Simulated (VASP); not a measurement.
Runs of VASP 6.6.1 on Ru. The structure is that of space group P6_3/mmc (No. 194), or close to it. The cells are those of the table. 

```tsv
task	level	potentials or basis	cell	k mesh	cutoff (eV)	gap on the mesh (eV)	pressure (GPa)
single point	PBEsol	VASP PAW PBE potentials, release 64 (Ru_pv)	a = 2.724, b = 2.724, c = 4.310 Å, angles 90.0, 90.0, 120.0°, 2 atoms	14 × 14 × 8	500	none	-12.2
electric field gradients	PBEsol	VASP PAW PBE potentials, release 64 (Ru_pv)	a = 2.706, b = 2.706, c = 4.282 Å, angles 90.0, 90.0, 120.0°, 2 atoms	5 × 5 × 3	400	none	-7.9
single point	PBEsol	VASP PAW PBE potentials, release 64 (Ru_pv)	a = 2.692, b = 2.692, c = 4.247 Å, angles 90.0, 90.0, 120.0°, 2 atoms	14 × 14 × 8	500	none	(b)
electric field gradients	LDA	VASP PAW LDA potentials, release 64 (Ru_pv)	a = 2.706, b = 2.706, c = 4.282 Å, angles 90.0, 90.0, 120.0°, 2 atoms	14 × 14 × 8	400	none	-12.3
electric field gradients	PBEsol	VASP PAW PBE potentials, release 64 (Ru_pv)	a = 2.706, b = 2.706, c = 4.282 Å, angles 90.0, 90.0, 120.0°, 2 atoms	6 × 6 × 4	400	none	(a)
```

Alike in all rows: no spin polarisation; smearing fermi-dirac 0.05 eV.

Problem. Estimate the missing entries.

Solution. (a) -6.3; (b) -0.2.

Caveats: some runs use coarse meshes; the PAW data sets were made with another functional, which shifts forces and pressure a little (at least some runs); the cell stands under tension (at least some runs).

A k mesh can miss the band edges, and the runs leave out spin-orbit coupling on Ru.

A gap of «none» marks levels without a gap at the run's occupations.

Time and hardware: 5 timed runs behind this (inputs of 2 atoms) took 6.2 to 45 s of wall time each (median 37 s), on one MPI rank of Intel Xeon (Emerald Rapids) or Intel Xeon 8481C. Launch command: `mpirun -np 1 vasp_std > vasp.out`. The hosts were shared with other jobs.
